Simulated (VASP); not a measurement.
Set up this calculation in VASP 6.6.1, as the native input.

| Property | Result |
| --- | --- |
| Task | single point |
| Functional | PBE |
| Dispersion | D3(BJ) |
| Potentials or basis | VASP PAW PBE potentials, release 64 (Sn_d, S, Se) |
| Cutoff | 400 eV |
| k mesh | 12 × 12 × 1 |
| Occupations | gaussian, width 0.01 eV |
| Spin | no spin polarisation |
| Dipole correction | yes |
| Further INCAR settings | ALGO = Normal; EDIFF = 1e-06; NBANDS = 20; NELMDL = -8 |

The structure of SnSeS lies in POSCAR:

```
SnSeS
1.0
    3.9640000000      0.0000000000      0.0000000000
   -1.9820000000      3.4329247006      0.0000000000
    0.0000000000      0.0000000000     32.0000000000
Sn S Se
1 1 1
Direct
    0.0000000000      0.0000000000      0.5015850166
    0.3333333333      0.6666666667      0.5494294631
    0.3333333333      0.6666666667      0.4488982131
```

One way to write it, as run:

INCAR

```
SYSTEM = SnSeS
PREC     = Accurate       ! precision mode
ENCUT    = 400            ! plane-wave cutoff, eV
EDIFF    = 1E-6           ! SCF threshold, eV
ISMEAR   = 0              ! smearing method
SIGMA    = 0.01           ! smearing width, eV
LREAL    = .FALSE.        ! projectors in reciprocal space
LASPH    = .TRUE.         ! aspherical terms in the spheres
NELM     = 120            ! most SCF steps
ALGO     = Normal         ! electronic algorithm
ISIF     = 2              ! what is computed and relaxed
LWAVE    = .FALSE.        ! write WAVECAR
LCHARG   = .TRUE.         ! write CHGCAR
LDIPOL   = .TRUE.       
IDIPOL   = 3            
DIPOL    = 0.5 0.5 0.500
GGA      = PE             ! functional
IVDW     = 12             ! dispersion correction
LELF     = .TRUE.         ! ELF
LVHAR    = .TRUE.       
LVACPOTAV= .TRUE.       
NBANDS   = 20             ! bands
GGA_COMPAT= .FALSE.      
NELMDL   = -8
```

KPOINTS

```
regular mesh
0
G
  12 12 1
  0 0 0
```

Potentials or basis: VASP PAW PBE potentials, release 64 (Sn_d, S, Se).

Command:

```console
$ cat potpaw_PBE.64/Sn_d/POTCAR potpaw_PBE.64/S/POTCAR potpaw_PBE.64/Se/POTCAR > POTCAR
$ mpirun -np 1 vasp_std > vasp.out
```

It gave:

```json
{
  "Largest force": "0.527 eV/Å",
  "Band gap on the k mesh": "zero (bands 13 and 14 overlap by 0.19 eV)",
  "Dispersion energy per atom": "-0.209 eV"
}
```

Caveat: spin-orbit coupling is left out, which moves the levels of the heavy elements.

It took 4.1 min on 1 thread of Intel Xeon 8481C, on a shared host, peak memory 0.48 GiB.
